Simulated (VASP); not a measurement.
# Co (P6_3/mmc) in VASP: further runs

Runs on Co. Level: PBE. Tasks: single point.

Program: VASP 6.6.1. These are calculated values, not measurements. Logs are shortened: lines on timing, memory, paths and dates and some standing lists are left out, and cuts for length are marked.

## 1. The cell of the first run

It takes space group P6_3/mmc (No. 194, hexagonal). Conventional cell: a = 2.505 Å, b = 2.505 Å, c = 4.066 Å, α = 90.00°, β = 90.00°, γ = 120.00°. Within 3.3 Å of Co (site symmetry -6m2) lie 12 Co at 2.49 to 2.50 Å.

## 2. Single point, PBE, non-collinear spin, typed start

File INCAR:

```
SYSTEM = Co
  ALGO = Normal
  EDIFF = 1E-6
  ENCUT = 600
  GGA = PE
  GGA_COMPAT = .FALSE.
  ISIF = 2
  ISMEAR = 0
  LASPH = .TRUE.
  LCHARG = .FALSE.
  LMAXMIX = 4
  LNONCOLLINEAR = .TRUE.
  LORBIT = 11
  LREAL = .FALSE.
  LWAVE = .FALSE.
  MAGMOM = 1.761 0 0.373 -1.761 0 0.373
  NBANDS = 30
  NELM = 200
  PREC = Accurate
  SIGMA = 0.1
```

File KPOINTS:

```
k-points
0
G
  4 4 2
  0 0 0
```

File POSCAR:

```
Co
1.0
    2.5049787180      0.0000000000      0.0000000000
   -1.2524893590      2.1693752054      0.0000000000
    0.0000000000      0.0000000000      4.0657193472
Co
2
Direct
    0.3333333330      0.6666666670      0.2500000000
    0.6666666670      0.3333333330      0.7500000000
```

Potentials or basis: VASP PAW PBE potentials, release 64 (Co).

Run with:

```
cat potpaw_PBE.64/Co/POTCAR > POTCAR
mpirun -np 1 vasp_ncl > vasp.out
```

OUTCAR:

```text
SYSTEM = Co
   EDIFF = 1E-6
   ENCUT = 600
   GGA = PE
   ISIF = 2
   ISMEAR = 0
   LASPH = .TRUE.
   LNONCOLLINEAR = .TRUE.
   LORBIT = 11
   LREAL = .FALSE.
   NELM = 200
   PREC = Accurate

 ion  position               nearest neighbor table
   1  0.333  0.667  0.250-   2 2.49   2 2.49   2 2.49   2 2.49   2 2.49   2 2.49
   2  0.667  0.333  0.750-   1 2.49   1 2.49   1 2.49   1 2.49   1 2.49   1 2.49

  LATTYP: Found a hexagonal cell.
 ALAT       =     2.5049787180
 C/A-ratio  =     1.6230554447

  Lattice vectors:

 A1 = (   2.5049787180,   0.0000000000,   0.0000000000)
 A2 = (  -1.2524893590,   2.1693752054,   0.0000000000)
 A3 = (   0.0000000000,   0.0000000000,   4.0657193472)

Analysis of symmetry for initial positions (statically):
=====================================================================
 Subroutine PRICEL returns:
 Original cell was already a primitive cell.

 Routine SETGRP: Setting up the symmetry group for a
 hexagonal supercell.

 Subroutine GETGRP returns: Found 24 space group operations
 (whereof 12 operations were pure point group operations)
 out of a pool of 24 trial point group operations.

The static configuration has the point symmetry D_3d.
 The point group associated with its full space group is D_6h.

Analysis of symmetry for dynamics (positions and initial velocities):
=====================================================================
 Subroutine PRICEL returns:
 Original cell was already a primitive cell.

 Routine SETGRP: Setting up the symmetry group for a
 hexagonal supercell.

 Subroutine GETGRP returns: Found 24 space group operations
 (whereof 12 operations were pure point group operations)
 out of a pool of 24 trial point group operations.

The dynamic configuration has the point symmetry D_3d.
 The point group associated with its full space group is D_6h.

Analysis of structural, dynamic, and magnetic symmetry:
=====================================================================
 Subroutine PRICEL returns:
 Original cell was already a primitive cell.

 Routine SETGRP: Setting up the symmetry group for a
 hexagonal supercell.

 Subroutine GETGRP returns: Found  2 space group operations
 (whereof  1 operations were pure point group operations)
 out of a pool of 24 trial point group operations.

The overall configuration has the point symmetry C_1 .
 The point group associated with its full space group is C_2 .

 Subroutine INISYM returns: Found  2 space group operations
 (whereof  1 operations are pure point group operations),
 and found     1 'primitive' translations

----------------------------------------------------------------------------------------

                                     Primitive cell

  volume of cell :      22.0941

  direct lattice vectors                    reciprocal lattice vectors
     2.504978718  0.000000000  0.000000000     0.399204988  0.230481108  0.000000000
    -1.252489359  2.169375205  0.000000000     0.000000000  0.460962215  0.000000000
     0.000000000  0.000000000  4.065719347     0.000000000  0.000000000  0.245958935

  length of vectors
     2.504978718  2.504978718  4.065719347     0.460962215  0.460962215  0.245958935

  position of ions in fractional coordinates (direct lattice)
     0.333333333  0.666666667  0.250000000
     0.666666667  0.333333333  0.750000000

  ion indices of the primitive-cell ions
   primitive index   ion index
                 1           1
                 2           2

----------------------------------------------------------------------------------------

 KPOINTS: k-points

Automatic generation of k-mesh.
 Grid dimensions read from file:
 generate k-points for:    4    4    2

 Generating k-lattice:

  Cartesian coordinates                     Fractional coordinates (reciprocal lattice)
     0.099801247  0.057620277  0.000000000     0.250000000  0.000000000  0.000000000
     0.000000000  0.115240554  0.000000000     0.000000000  0.250000000  0.000000000
     0.000000000  0.000000000  0.122979467     0.000000000  0.000000000  0.500000000

  Length of vectors
     0.115240554  0.115240554  0.122979467

  Shift w.r.t. Gamma in fractional coordinates (k-lattice)
     0.000000000  0.000000000  0.000000000

 Subroutine IBZKPT returns following result:
 ===========================================

 Found     20 irreducible k-points:

 Following reciprocal coordinates:
            Coordinates               Weight
  0.000000  0.000000  0.000000      1.000000
  0.250000  0.000000  0.000000      2.000000
  0.000000  0.250000  0.000000      2.000000
 -0.250000  0.250000  0.000000      2.000000
  0.500000  0.000000  0.000000      1.000000
  0.000000  0.500000  0.000000      1.000000
[... 12 lines left out ...]
 -0.250000  0.500000  0.500000      2.000000
  0.500000  0.250000  0.500000      2.000000
   k-points           NKPTS =     20   k-points in BZ     NKDIM =     20   number of bands    NBANDS=     30
   number of dos      NEDOS =    301   number of ions     NIONS =      2
   total plane-waves  NPLWV =  12800
   dimension x,y,z NGX =    20 NGY =   20 NGZ =   32
   dimension x,y,z NGXF=    40 NGYF=   40 NGZF=   64
   ions per type =               2
   NGX,Y,Z   is equivalent  to a cutoff of  13.27, 13.27, 13.08 a.u.
   NGXF,Y,Z  is equivalent  to a cutoff of  26.55, 26.55, 26.17 a.u.
 SYSTEM =  Co
   PREC   = accura    normal or accurate (medium, high low for compatibility)
   ISTART =      0    job   : 0-new  1-cont  2-samecut
   ICHARG =      2    charge: 1-file 2-atom 10-const
   ISPIN  =      1    spin polarized calculation?
   LNONCOLLINEAR =      T non collinear calculations
   LSORBIT =      F    spin-orbit coupling
   LASPH  =      T    aspherical Exc in radial PAW
   ENCUT  =  600.0 eV  44.10 Ry    6.64 a.u.   5.00  5.00  8.12*2*pi/ulx,y,z
   NELM   =    200;   NELMIN=  2; NELMDL= -5     # of ELM steps
   EDIFF  = 0.1E-05   stopping-criterion for ELM
   LREAL  =      F    real-space projection
   EDIFFG = 0.1E-04   stopping-criterion for IOM
   NSW    =      0    number of steps for IOM
   IBRION =     -1    ionic relax: 0-MD 1-quasi-New 2-CG
   NFREE  =      0    steps in history (QN), initial steepest desc. (CG)
   ISIF   =      2    stress and relaxation
   ISYM   =      2    0-nonsym 1-usesym 2-fastsym
   POTIM  = 0.5000    time-step for ionic-motion
   TEBEG  =    0.0;   TEEND  =   0.0 temperature during run
   PSTRESS=    0.0 pullay stress
   NELECT =      18.0000    total number of electrons
   NUPDOWN=      -1.0000    fix difference up-down
   EMIN   =  10.00;   EMAX   =-10.00  energy-range for DOS
   EFERMI =   0.00;   METHOD = LEGACY
   ISMEAR =     0;   SIGMA  =   0.10  broadening in eV -4-tet -1-fermi 0-gaus
   EFERMI_NEDOS =   21; number of points for ismear=-14 and -15
   IALGO  =     38    algorithm
   IMIX   =      4    mixing-type and parameters
     AMIX     =   0.40;   BMIX     =  1.00
     AMIX_MAG =   1.60;   BMIX_MAG =  1.00
  volume/ion in A,a.u.               =      11.05        74.55
  Fermi-wavevector in a.u.,A,eV,Ry     =   1.528998  2.889388 31.808181  2.337835
  Thomas-Fermi vector in A             =   2.636680
   LORBIT       =     11    0 simple, 1 ext, 2 COOP (PROOUT), +10 PAW based schemes
   GGA     = PE    functional components
   LHFCALC =     F    Hartree Fock is set to
   AEXX    =    0.0000 exact exchange contribution
   IVDW    =     0    specifies the selected vdW correction
   LEPSILON=     F    determine dielectric tensor
   LRPA    =     F    only Hartree local field effects (RPA)
 Gauss-broadening in eV      SIGMA  =   0.10
  energy-cutoff  :      600.00
  volume of cell :       22.09
 maximum number of plane-waves:      1498
   NGX =  9   NGY =  9   NGZ = 17

 number of electron      17.9999997 magnetization      -0.0000000     -0.0000000     -0.1827079

 number of electron      17.9999997 magnetization       0.0000000     -0.0000000     -0.0533638

 number of electron      17.9999997 magnetization       0.0000000     -0.0000000      0.0211176

 number of electron      17.9999997 magnetization       0.0000000      0.0000000      0.0021954

 Free energy of the ion-electron system (eV)
  ---------------------------------------------------
  ext. energy  EPLUGINS =         0.00000000
  ---------------------------------------------------
  free energy    TOTEN  =       -13.71594738 eV

  energy without entropy =      -13.69185030  energy(sigma->0) =      -13.70389884

 E-fermi :  10.0283     XC(G=0): -13.3121

 val. band max:        9.9892773165   @ k =   0.0000   0.0000   0.0000
 cond. band min:      10.0436333399   @ k =   0.2500   0.2500   0.0000
 fundamental gap:      0.0543560234
 Fermi energy:        10.0282974883

 k-point     1 :       0.0000    0.0000    0.0000
  band No.  band energies     occupation
      1       1.1860      1.00000
      2       1.1863      1.00000
      3       5.3930      1.00000
      4       5.3936      1.00000
      5       8.1278      1.00000
      6       8.1292      1.00000
[... 22 lines left out ...]
     29      34.4345      0.00000
     30      34.4345      0.00000

 k-point     2 :       0.2500    0.0000    0.0000
  band No.  band energies     occupation
      1       3.1996      1.00000
      2       3.2000      1.00000
      3       6.2746      1.00000
      4       6.2754      1.00000
      5       7.0755      1.00000
      6       7.0772      1.00000
[... 22 lines left out ...]
     29      27.8877      0.00000
     30      27.8883      0.00000

 k-point     3 :       0.0000    0.2500    0.0000
  band No.  band energies     occupation
      1       3.1996      1.00000
      2       3.2000      1.00000
      3       6.2746      1.00000
      4       6.2754      1.00000
      5       7.0755      1.00000
      6       7.0772      1.00000
[... 22 lines left out ...]
     29      27.8877      0.00000
     30      27.8883      0.00000

 k-point     4 :      -0.2500    0.2500    0.0000
  band No.  band energies     occupation
      1       3.1996      1.00000
      2       3.2000      1.00000
      3       6.2746      1.00000
      4       6.2754      1.00000
      5       7.0755      1.00000
      6       7.0772      1.00000
[... 22 lines left out ...]
     29      27.8877      0.00000
     30      27.8883      0.00000

 k-point     5 :       0.5000    0.0000    0.0000
  band No.  band energies     occupation
      1       5.7660      1.00000
      2       5.7666      1.00000
      3       5.9037      1.00000
      4       5.9042      1.00000
      5       6.1838      1.00000
      6       6.1856      1.00000
[... 22 lines left out ...]
     29      22.7518      0.00000
     30      22.7529      0.00000
[... 394 lines left out ...]
     29      28.2531      0.00000
     30      28.2534      0.00000

 k-point    18 :       0.2500    0.2500    0.5000
  band No.  band energies     occupation
      1       6.1783      1.00000
      2       6.1783      1.00000
      3       6.1797      1.00000
      4       6.1797      1.00000
      5       7.3110      1.00000
      6       7.3110      1.00000
[... 22 lines left out ...]
     29      21.5546      0.00000
     30      21.5546      0.00000

 k-point    19 :      -0.2500    0.5000    0.5000
  band No.  band energies     occupation
      1       6.1783      1.00000
      2       6.1783      1.00000
      3       6.1797      1.00000
      4       6.1797      1.00000
      5       7.3110      1.00000
      6       7.3110      1.00000
[... 22 lines left out ...]
     29      21.5546      0.00000
     30      21.5546      0.00000

 k-point    20 :       0.5000    0.2500    0.5000
  band No.  band energies     occupation
      1       6.1783      1.00000
      2       6.1783      1.00000
      3       6.1797      1.00000
      4       6.1797      1.00000
      5       7.3110      1.00000
      6       7.3110      1.00000
[... 22 lines left out ...]
     29      21.5546      0.00000
     30      21.5546      0.00000

------------------------ aborting loop because EDIFF is reached ----------------------------------------

  FORCE on cell =-STRESS in cart. coord.  units (eV):
  Direction    XX          YY          ZZ          XY          YZ          ZX
  --------------------------------------------------------------------------------------
  -------------------------------------------------------------------------------------
  Total       -2.7163242     -2.7163252     -1.5978792     -0.0000107      0.0000000      0.0000000
  in kB     -196.9772550   -196.9773278   -115.8719764     -0.0007792      0.0000000      0.0000000
  external PRESSURE =    -169.9421864 kB  Pullay stress =       0.0000000 kB

 VOLUME and BASIS-vectors are now :
 -----------------------------------------------------------------------------
  energy-cutoff  :      600.00
  volume of cell :       22.09
      direct lattice vectors                 reciprocal lattice vectors
     2.504978718  0.000000000  0.000000000     0.399204988  0.230481108  0.000000000
    -1.252489359  2.169375205  0.000000000     0.000000000  0.460962215  0.000000000
     0.000000000  0.000000000  4.065719347     0.000000000  0.000000000  0.245958935

 POSITION                                       TOTAL-FORCE (eV/Angst)
 -----------------------------------------------------------------------------------
     -0.00000      1.44625      1.01643        -0.000003     -0.000008      0.000000
      1.25249      0.72313      3.04929         0.000003      0.000008      0.000000
 -----------------------------------------------------------------------------------
    total drift:                               -0.000000      0.000000     -0.000003

  FREE ENERGIE OF THE ION-ELECTRON SYSTEM (eV)
  ---------------------------------------------------
  free  energy   TOTEN  =       -13.7159473763 eV

  energy  without entropy=      -13.6918503013  energy(sigma->0) =      -13.70389884

 total charge

# of ion       s       p       d       tot
------------------------------------------
    1        0.471   0.492   7.276   8.239
    2        0.471   0.492   7.276   8.239
--------------------------------------------------
tot          0.941   0.984  14.552  16.477

 magnetization (x)

# of ion       s       p       d       tot
------------------------------------------
    1       -0.000   0.000  -0.000  -0.000
    2        0.000  -0.000   0.000   0.000
--------------------------------------------------
tot          0.000   0.000   0.000   0.000

 magnetization (y)

# of ion       s       p       d       tot
------------------------------------------
    1        0.000  -0.000   0.000   0.000
    2       -0.000   0.000  -0.000  -0.000
--------------------------------------------------
tot          0.000   0.000   0.000   0.000

 magnetization (z)

# of ion       s       p       d       tot
------------------------------------------
    1       -0.000  -0.000   0.002   0.002
    2       -0.000  -0.000   0.002   0.002
--------------------------------------------------
tot         -0.000  -0.000   0.005   0.005
```

Run time: 2.4 min. Hardware: 1 thread of Intel Xeon (Emerald Rapids), shared host; peak memory 0.21 GiB.

Results:

| Item | Value |
| --- | --- |
| Free energy | -13.7159 eV |
| Pressure | -17.0 GPa |
| Band gap on the k mesh | zero (bands 18 and 19 overlap by 0.91 eV) |
| Net moment | 0.00 μB per cell |
| Valence electrons inside the program's atomic spheres | Co 8.24 |

Levels at points of the mesh, in eV from the Fermi level:
```tsv
k point	band 14	band 15	band 16	band 17	band 18	band 19
(0.00, 0.00, 0.00)	-1.51	-1.15	-1.15	-1.14	-1.14	-0.18
(0.50, 0.00, 0.00)	-1.49	0.11	0.11	0.18	0.19	0.26
(0.00, 0.50, 0.00)	-1.49	0.11	0.11	0.18	0.19	0.26
(0.50, 0.50, 0.00)	-1.49	0.11	0.11	0.18	0.19	0.26
(0.00, 0.00, 0.50)	-1.90	-1.90	-1.90	-0.35	-0.35	-0.35
(0.50, 0.00, 0.50)	-0.44	-0.44	-0.44	0.20	0.20	0.20
(0.00, 0.50, 0.50)	-0.44	-0.44	-0.44	0.20	0.20	0.20
(0.50, 0.50, 0.50)	-0.44	-0.44	-0.44	0.20	0.20	0.20
```

Moments on the atoms (μB; x, y, z):
```
Co  0.00 0.00 0.00
Co  0.00 0.00 0.00
```

Caveat: the k points lie up to 0.77 Å⁻¹ apart, too coarse for converged energies and pressures of a metal.

## 3. Single point, PBE, non-collinear spin, typed start

File INCAR:

```
PREC = Accurate
ENCUT = 600
EDIFF = 1E-6
ISMEAR = 0
SIGMA = 0.1
LREAL = False
LASPH = True
NELM = 200
ALGO = Normal
ISIF = 2
LWAVE = False
LCHARG = False
LNONCOLLINEAR = True
MAGMOM = 0 0 1.8 0 0 1.8
LORBIT = 11
LMAXMIX = 4
GGA = PE
NBANDS = 30
GGA_COMPAT = False
```

File KPOINTS:

```
regular mesh
0
Gamma
  4 4 2
```

POSCAR is that of step 2.

Potentials or basis: VASP PAW PBE potentials, release 64 (Co).

Run with:

```
cat potpaw_PBE.64/Co/POTCAR > POTCAR
mpirun -np 1 vasp_ncl > vasp.out
```

Wall time 68 s (1 thread of Intel Xeon (Emerald Rapids), shared host); peak memory 0.19 GiB.

Results (log left out):

* Free energy: -14.0395 eV
* Pressure: -2.8 GPa
* Band gap on the k mesh: zero (bands 18 and 19 overlap by 2.15 eV)
* Net moment: 3.37 μB per cell
* Valence electrons inside the program's atomic spheres: Co 8.24

Stress tensor (GPa, compression positive):
```
-4.02  0.00  0.00
 0.00 -4.02  0.00
 0.00  0.00 -0.34
```

Levels at points of the mesh, in eV from the Fermi level:
| k point | band 14 | band 15 | band 16 | band 17 | band 18 | band 19 | band 20 | band 21 | band 22 | band 23 |
| --- | --- | --- | --- | --- | --- | --- | --- | --- | --- | --- |
| (0.00, 0.00, 0.00) | -0.82 | -0.79 | -0.79 | -0.53 | -0.53 | -0.15 | -0.14 | -0.09 | -0.09 | 1.09 |
| (0.50, 0.00, 0.00) | -0.71 | -0.58 | -0.57 | -0.49 | 1.21 | 1.23 | 1.33 | 1.37 | 2.58 | 3.21 |
| (0.00, 0.00, 0.50) | -1.10 | -1.10 | -1.10 | -0.94 | -0.94 | -0.94 | -0.94 | 0.75 | 0.75 | 0.75 |
| (0.50, 0.00, 0.50) | -0.63 | 0.01 | 0.01 | 0.34 | 0.34 | 1.30 | 1.30 | 1.54 | 1.54 | 2.22 |

Moments on the atoms (μB; x, y, z):
```
Co  0.00 0.00 1.70
Co  0.00 0.00 1.70
```

Caveat: the k points lie up to 0.77 Å⁻¹ apart, too coarse for converged energies and pressures of a metal.

The gap in the log of VASP goes by the Fermi energy; the results here count the filled bands.